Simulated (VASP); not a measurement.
# Mg4Si4P9 (a cell with a defect) in VASP: further runs

Runs on Mg4Si4P9 (a cell with a defect). Level: PBEsol. Tasks: single point.

Everything below comes from runs of VASP 6.6.1. Logs are shortened: lines on timing, memory, paths and dates and some standing lists are left out, and cuts for length are marked.

## Step 1: The cell of the first run

The cell holds a defect, 17 atoms: a = 5.733 Å, b = 5.733 Å, c = 10.082 Å, α = 90.00°, β = 90.00°, γ = 90.00°.

## Step 2: Single point, PBEsol

INCAR

```
SYSTEM = Mg4Si4P9
PREC = Accurate ; ENCUT = 520
EDIFF = 1E-6 ; ISMEAR = -1
SIGMA = 0.05 ; LREAL = .FALSE.
LASPH = .TRUE. ; NELM = 120
ALGO = Normal ; ISIF = 2
LWAVE = .FALSE. ; LCHARG = .FALSE.
GGA = PS ; NELECT = 70.0
NBANDS = 48 ; GGA_COMPAT = .FALSE.
```

KPOINTS

```
Automatic mesh
0
Gamma
  2 2 2
  0.5 0.5 0.5
```

POSCAR

```
Mg4Si4P9
1.0
    5.7329520000     -0.0000350000     -0.0000070000
   -0.0000350000      5.7329520000     -0.0000070000
   -0.0000120000     -0.0000120000     10.0822180000
Mg Si P
4 4 9
Direct
    0.0217210000      0.0002530000      0.9835280000
    0.9908140000      0.4917500000      0.2432150000
    0.4944680000      0.9854540000      0.7541690000
    0.5212020000      0.5033050000      0.4995140000
    0.9977340000      0.0024820000      0.5014070000
    0.4652990000      0.9949240000      0.2633140000
    0.5031240000      0.4812860000      0.0043490000
    0.0098840000      0.4760670000      0.7579110000
    0.2827210000      0.2408410000      0.1283820000
    0.0758950000      0.0953130000      0.6163530000
    0.6984980000      0.7333970000      0.1316890000
    0.7384570000      0.2250720000      0.3722170000
    0.2488560000      0.7898340000      0.3854550000
    0.2391140000      0.6796240000      0.8773170000
    0.8208160000      0.7555090000      0.6299670000
    0.7302810000      0.2758390000      0.8832630000
    0.3204950000      0.3983080000      0.6252310000
```

Potentials or basis: VASP PAW PBE potentials, release 64 (Mg, Si, P).

Launch:

```
$ cat potpaw_PBE.64/Mg/POTCAR potpaw_PBE.64/Si/POTCAR potpaw_PBE.64/P/POTCAR > POTCAR
$ mpirun -np 1 vasp_std > vasp.out
```

OUTCAR:

```text
SYSTEM = Mg4Si4P9
   PREC = Accurate
   ENCUT = 520
   EDIFF = 1E-6
   ISMEAR = -1
   LREAL = .FALSE.
   LASPH = .TRUE.
   NELM = 120
   ISIF = 2
   GGA = PS
   NELECT = 70.0

 ion  position               nearest neighbor table
   1  0.022  0.000  0.984-  14 2.47   9 2.50  16 2.51  11 2.83   3 3.56
   2  0.991  0.492  0.243-  11 2.45  12 2.47   9 2.49  13 2.68
   3  0.494  0.985  0.754-  16 2.51  14 2.60  15 2.61  10 2.84  17 2.88   1 3.56
   4  0.521  0.503  0.500-  17 1.81  12 2.40  13 2.54  15 2.60
   5  0.998  0.002  0.501-  10 1.35  15 2.17  13 2.22  12 2.35
   6  0.465  0.995  0.263-  13 2.11   9 2.22  12 2.32  11 2.41
   7  0.503  0.481  0.004-  16 2.14  11 2.23   9 2.25  14 2.29
   8  0.010  0.476  0.758-  14 2.13  17 2.27  15 2.32  16 2.34  10 2.64
   9  0.283  0.241  0.128-   6 2.22   7 2.25   2 2.49   1 2.50
  10  0.076  0.095  0.616-   5 1.35  17 2.23  15 2.44   8 2.64   3 2.84
  11  0.698  0.733  0.132-   7 2.23   6 2.41   2 2.45   1 2.83
  12  0.738  0.225  0.372-   6 2.32   5 2.35   4 2.40   2 2.47
  13  0.249  0.790  0.385-   6 2.11   5 2.22   4 2.54   2 2.68
  14  0.239  0.680  0.877-   8 2.13   7 2.29   1 2.47   3 2.60
  15  0.821  0.756  0.630-   5 2.17   8 2.32  10 2.44   4 2.60   3 2.61
  16  0.730  0.276  0.883-   7 2.14   8 2.34   3 2.51   1 2.51
  17  0.320  0.398  0.625-   4 1.81  10 2.23   8 2.27   3 2.88

 -----------------------------------------------------------------------------
|                                                                             |
|           W    W    AA    RRRRR   N    N  II  N    N   GGGG   !!!           |
|           W    W   A  A   R    R  NN   N  II  NN   N  G    G  !!!           |
|           W    W  A    A  R    R  N N  N  II  N N  N  G       !!!           |
|           W WW W  AAAAAA  RRRRR   N  N N  II  N  N N  G  GGG   !            |
|           WW  WW  A    A  R   R   N   NN  II  N   NN  G    G                |
|           W    W  A    A  R    R  N    N  II  N    N   GGGG   !!!           |
|                                                                             |
|     The distance between some ions is very small. Please check the          |
|     nearest-neighbor list in the OUTCAR file.                               |
|     I HOPE YOU KNOW WHAT YOU ARE DOING!                                     |
|                                                                             |
 -----------------------------------------------------------------------------

  LATTYP: Found a base centered orthorhombic cell.
 ALAT       =     8.1075689734
 B/A-ratio  =     1.0000122102
 C/A-ratio  =     1.2435562415

  Lattice vectors:

 A1 = (  -5.7329520000,   0.0000350000,   0.0000070000)
 A2 = (   0.0000350000,  -5.7329520000,   0.0000070000)
 A3 = (  -0.0000120000,  -0.0000120000,  10.0822180000)

Analysis of symmetry for initial positions (statically):
=====================================================================
 Subroutine PRICEL returns:
 Original cell was already a primitive cell.

 Routine SETGRP: Setting up the symmetry group for a
 base centered orthorhombic supercell.

 Subroutine GETGRP returns: Found  1 space group operations
 (whereof  1 operations were pure point group operations)
 out of a pool of  8 trial point group operations.

The static configuration has the point symmetry C_1 .

Analysis of symmetry for dynamics (positions and initial velocities):
=====================================================================
 Subroutine PRICEL returns:
 Original cell was already a primitive cell.

 Routine SETGRP: Setting up the symmetry group for a
 base centered orthorhombic supercell.

 Subroutine GETGRP returns: Found  1 space group operations
 (whereof  1 operations were pure point group operations)
 out of a pool of  8 trial point group operations.

The dynamic configuration has the point symmetry C_1 .

 Subroutine INISYM returns: Found  1 space group operations
 (whereof  1 operations are pure point group operations),
 and found     1 'primitive' translations

----------------------------------------------------------------------------------------

                                     Primitive cell

  volume of cell :     331.3696

  direct lattice vectors                    reciprocal lattice vectors
     5.732952000 -0.000035000 -0.000007000     0.174430206  0.000001065  0.000000208
    -0.000035000  5.732952000 -0.000007000     0.000001065  0.174430206  0.000000208
    -0.000012000 -0.000012000 10.082218000     0.000000121  0.000000121  0.099184525

  length of vectors
     5.732952000  5.732952000 10.082218000     0.174430206  0.174430206  0.099184525

  position of ions in fractional coordinates (direct lattice)
     0.021721000  0.000253000  0.983528000
     0.990814000  0.491750000  0.243215000
     0.494468000  0.985454000  0.754169000
     0.521202000  0.503305000  0.499514000
     0.997734000  0.002482000  0.501407000
     0.465299000  0.994924000  0.263314000
[... 9 lines left out ...]
     0.730281000  0.275839000  0.883263000
     0.320495000  0.398308000  0.625231000

  ion indices of the primitive-cell ions
   primitive index   ion index
                 1           1
                 2           2
                 3           3
                 4           4
                 5           5
                 6           6
[... 9 lines left out ...]
                16          16
                17          17

----------------------------------------------------------------------------------------

 KPOINTS: Automatic mesh

Automatic generation of k-mesh.
 Grid dimensions read from file:
 generate k-points for:    2    2    2

 Generating k-lattice:

  Cartesian coordinates                     Fractional coordinates (reciprocal lattice)
     0.087215103  0.000000532  0.000000104     0.500000000  0.000000000  0.000000000
     0.000000532  0.087215103  0.000000104     0.000000000  0.500000000  0.000000000
     0.000000061  0.000000061  0.049592262    -0.000000000 -0.000000000  0.500000000

  Length of vectors
     0.087215103  0.087215103  0.049592262

  Shift w.r.t. Gamma in fractional coordinates (k-lattice)
     0.500000000  0.500000000  0.500000000

 Subroutine IBZKPT returns following result:
 ===========================================

 Found      4 irreducible k-points:

 Following reciprocal coordinates:
            Coordinates               Weight
  0.250000  0.250000  0.250000      2.000000
 -0.250000 -0.250000  0.250000      2.000000
 -0.250000  0.250000  0.250000      2.000000
  0.250000 -0.250000  0.250000      2.000000
   k-points           NKPTS =      4   k-points in BZ     NKDIM =      4   number of bands    NBANDS=     48
   number of dos      NEDOS =    301   number of ions     NIONS =     17
   total plane-waves  NPLWV = 184320
   dimension x,y,z NGX =    48 NGY =   48 NGZ =   80
   dimension x,y,z NGXF=    96 NGYF=   96 NGZF=  160
   ions per type =               4   4   9
   NGX,Y,Z   is equivalent  to a cutoff of  13.92, 13.92, 13.19 a.u.
   NGXF,Y,Z  is equivalent  to a cutoff of  27.84, 27.84, 26.38 a.u.
 SYSTEM =  Mg4Si4P9
   PREC   = accura    normal or accurate (medium, high low for compatibility)
   ISTART =      0    job   : 0-new  1-cont  2-samecut
   ICHARG =      2    charge: 1-file 2-atom 10-const
   ISPIN  =      1    spin polarized calculation?
   LNONCOLLINEAR =      F non collinear calculations
   LSORBIT =      F    spin-orbit coupling
   LASPH  =      T    aspherical Exc in radial PAW
   ENCUT  =  520.0 eV  38.22 Ry    6.18 a.u.  10.66 10.66 18.75*2*pi/ulx,y,z
   NELM   =    120;   NELMIN=  2; NELMDL= -5     # of ELM steps
   EDIFF  = 0.1E-05   stopping-criterion for ELM
   LREAL  =      F    real-space projection
   EDIFFG = 0.1E-04   stopping-criterion for IOM
   NSW    =      0    number of steps for IOM
   IBRION =     -1    ionic relax: 0-MD 1-quasi-New 2-CG
   NFREE  =      0    steps in history (QN), initial steepest desc. (CG)
   ISIF   =      2    stress and relaxation
   ISYM   =      2    0-nonsym 1-usesym 2-fastsym
   POTIM  = 0.5000    time-step for ionic-motion
   TEBEG  =    0.0;   TEEND  =   0.0 temperature during run
   PSTRESS=    0.0 pullay stress
   NELECT =      70.0000    total number of electrons
   NUPDOWN=      -1.0000    fix difference up-down
   EMIN   =  10.00;   EMAX   =-10.00  energy-range for DOS
   EFERMI =   0.00;   METHOD = LEGACY
   ISMEAR =    -1;   SIGMA  =   0.05  broadening in eV -4-tet -1-fermi 0-gaus
   EFERMI_NEDOS =   21; number of points for ismear=-14 and -15
   IALGO  =     38    algorithm
   IMIX   =      4    mixing-type and parameters
     AMIX     =   0.40;   BMIX     =  1.00
     AMIX_MAG =   1.60;   BMIX_MAG =  1.00
  volume/ion in A,a.u.               =      19.49       131.54
  Fermi-wavevector in a.u.,A,eV,Ry     =   0.974997  1.842477 12.933959  0.950619
  Thomas-Fermi vector in A             =   2.105501
   LORBIT       =      0    0 simple, 1 ext, 2 COOP (PROOUT), +10 PAW based schemes
   GGA     = PS    functional components
   LHFCALC =     F    Hartree Fock is set to
   AEXX    =    0.0000 exact exchange contribution
   IVDW    =     0    specifies the selected vdW correction
   LEPSILON=     F    determine dielectric tensor
   LRPA    =     F    only Hartree local field effects (RPA)
 non-spin polarized calculation
  energy-cutoff  :      520.00
  volume of cell :      331.37
 maximum number of plane-waves:      8918
 NGX is ok and might be reduce to    42
   NGX = 21   NGY = 21   NGZ = 37

 number of electron      70.0000001 magnetization

 Free energy of the ion-electron system (eV)
  ---------------------------------------------------
  ext. energy  EPLUGINS =         0.00000000
  ---------------------------------------------------
  free energy    TOTEN  =       -57.62433590 eV

  energy without entropy =      -57.62412262  energy(sigma->0) =      -57.62422926

 E-fermi :   5.5835     XC(G=0):  -9.5099

 val. band max:        5.1738385309   @ k =  -0.2500  -0.2500   0.2500
 cond. band min:       6.0092096012   @ k =  -0.2500  -0.2500   0.2500
 fundamental gap:      0.8353710703
 Fermi energy:         5.5834952542

 k-point     1 :       0.2500    0.2500    0.2500
  band No.  band energies     occupation
      1      -9.2936      2.00000
      2      -7.6397      2.00000
      3      -6.9817      2.00000
      4      -6.5732      2.00000
      5      -5.8377      2.00000
      6      -5.4010      2.00000
[... 39 lines left out ...]
     46       8.5617      0.00000
     47       8.8081      0.00000

 k-point     2 :      -0.2500   -0.2500    0.2500
  band No.  band energies     occupation
      1      -9.2936      2.00000
      2      -7.6231      2.00000
      3      -7.0798      2.00000
      4      -6.3983      2.00000
      5      -5.9137      2.00000
      6      -5.5471      2.00000
[... 39 lines left out ...]
     46       8.5962      0.00000
     47       8.8884      0.00000

 k-point     3 :      -0.2500    0.2500    0.2500
  band No.  band energies     occupation
      1      -9.3059      2.00000
      2      -7.6170      2.00000
      3      -6.9697      2.00000
      4      -6.4996      2.00000
      5      -5.8218      2.00000
      6      -5.5155      2.00000
[... 39 lines left out ...]
     46       8.6609      0.00000
     47       8.9097      0.00000

 k-point     4 :       0.2500   -0.2500    0.2500
  band No.  band energies     occupation
      1      -9.3063      2.00000
      2      -7.5979      2.00000
      3      -7.0252      2.00000
      4      -6.4704      2.00000
      5      -5.7887      2.00000
      6      -5.4853      2.00000
[... 39 lines left out ...]
     46       8.7446      0.00000
     47       8.8358      0.00000
 [bands above 47 left out]

------------------------ aborting loop because EDIFF is reached ----------------------------------------

  FORCE on cell =-STRESS in cart. coord.  units (eV):
  Direction    XX          YY          ZZ          XY          YZ          ZX
  --------------------------------------------------------------------------------------
  -------------------------------------------------------------------------------------
  Total       34.5863343     35.8770630    105.7173451     21.6138607     33.8484990     18.3543632
  in kB      167.2254689    173.4661626    511.1450223    104.5033554    163.6580236     88.7436339
  external PRESSURE =     283.9455512 kB  Pullay stress =       0.0000000 kB

 VOLUME and BASIS-vectors are now :
 -----------------------------------------------------------------------------
  energy-cutoff  :      520.00
  volume of cell :      331.37
      direct lattice vectors                 reciprocal lattice vectors
     5.732952000 -0.000035000 -0.000007000     0.174430206  0.000001065  0.000000208
    -0.000035000  5.732952000 -0.000007000     0.000001065  0.174430206  0.000000208
    -0.000012000 -0.000012000 10.082218000     0.000000121  0.000000121  0.099184525

 POSITION                                       TOTAL-FORCE (eV/Angst)
 -----------------------------------------------------------------------------------
      0.12451      0.00144      9.91614        -0.635281     -0.359186      0.722490
      5.68027      2.81914      2.45214         0.495988      0.325173      0.234030
      2.83472      5.64953      7.60369        -0.280355     -0.024900     -0.600762
      2.98800      2.88540      5.03620         8.326066      5.042960     -8.925551
      5.71996      0.01419      5.05529       -25.570651    -29.536355    -65.847609
      2.66750      5.70383      2.65478         2.034444      0.494647     -1.245744
[... 9 lines left out ...]
      4.18665      1.58134      8.90524         1.532098     -0.378791     -0.886829
      1.83736      2.28346      6.30371        -8.791190     -4.806131      9.624960
 -----------------------------------------------------------------------------------
    total drift:                                0.000221      0.000297     -0.000930

  FREE ENERGIE OF THE ION-ELECTRON SYSTEM (eV)
  ---------------------------------------------------
  free  energy   TOTEN  =       -57.6243358975 eV

  energy  without entropy=      -57.6241226189  energy(sigma->0) =      -57.62422926
```

Run time: 2.2 min. Hardware: 1 thread of Intel Xeon (Emerald Rapids), shared host; peak memory 0.46 GiB.

Results:

| Item | Value |
| --- | --- |
| Free energy | -57.6243 eV |
| Largest force | 78.605 eV/Å |

Forces in eV/Å, atoms in the order of the input:
```
Mg   -0.635  -0.359   0.722
Mg    0.496   0.325   0.234
Mg   -0.280  -0.025  -0.601
Mg    8.326   5.043  -8.926
Si  -25.571 -29.536 -65.848
Si    2.034   0.495  -1.246
Si   -1.054   1.083   0.950
Si   -0.554  -0.099  -1.612
P    -0.068   0.003  -0.435
P    26.088  30.820  67.441
P    -0.282   1.311  -0.244
P     0.017  -1.909  -0.696
P    -0.672  -1.303  -0.806
P     1.275   1.233   1.790
P    -1.859  -1.898   0.536
P     1.532  -0.379  -0.887
P    -8.791  -4.806   9.625
```

Caveat: the k points lie up to 0.55 Å⁻¹ apart; the cell carries a net charge on a neutralising background, which shifts energy and pressure; the cell is charged against a uniform background, so pressure and absolute levels hang on convention; atoms lie so close that the PAW spheres overlap strongly, which falsifies energies and pressures; the PAW data sets were made with another functional, which shifts forces and pressure a little.

(Continued in part 2 of 2.)
